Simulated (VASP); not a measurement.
Crystal: NaF.

```
Na F
1.0
     0.00000    2.32330    2.32330
     2.32330    0.00000    2.32330
     2.32330    2.32330    0.00000
Na F
1 1
Direct
  0.00000 0.00000 0.00000
  0.50000 0.50000 0.50000
```

Base run:

- Program: VASP 6.6.1
- Functional: PBE-based screened hybrid with 30 % exact exchange
- Potentials or basis: VASP PAW PBE potentials, release 64 (Na_pv, F)
- Cutoff: 520 eV
- k mesh: 6 × 6 × 6
- Occupations: gaussian, width 0.05 eV
- Spin: no spin polarisation

Its results: band gap on the k mesh 8.84 eV; pressure -0.5 GPa.

Q: After a change of settings the same cell gave: band gap on the k mesh 9.18 eV; pressure -0.2 GPa. Which change was it?
A. functional from PBE-based screened hybrid with 30 % exact exchange to PBE; cutoff from 520 eV to 600 eV
B. functional from PBE-based screened hybrid with 30 % exact exchange to PBE0; share of exact exchange from 0.3 to 0.25
C. functional from PBE-based screened hybrid with 30 % exact exchange to PBE; cutoff from 520 eV to 600 eV; k mesh from 6 × 6 × 6 to 8 × 8 × 8

A: B.

Caveats: the PAW data sets were made with another functional, which shifts forces and pressure a little.

Cost: 4 timed runs behind this (inputs of 2 atoms) needed 3.6 s to 6.6 min of wall time each, on one MPI rank of AMD EPYC 9R45 (Zen 5). Of these: PBE single point (2 runs), 3.6 to 5.5 s each; PBE0 single point, 5.8 min. Launch command: `mpirun -np 1 vasp_std > vasp.out`. This isn't a like-for-like benchmark. The hosts were shared with other jobs, which can slow a run.
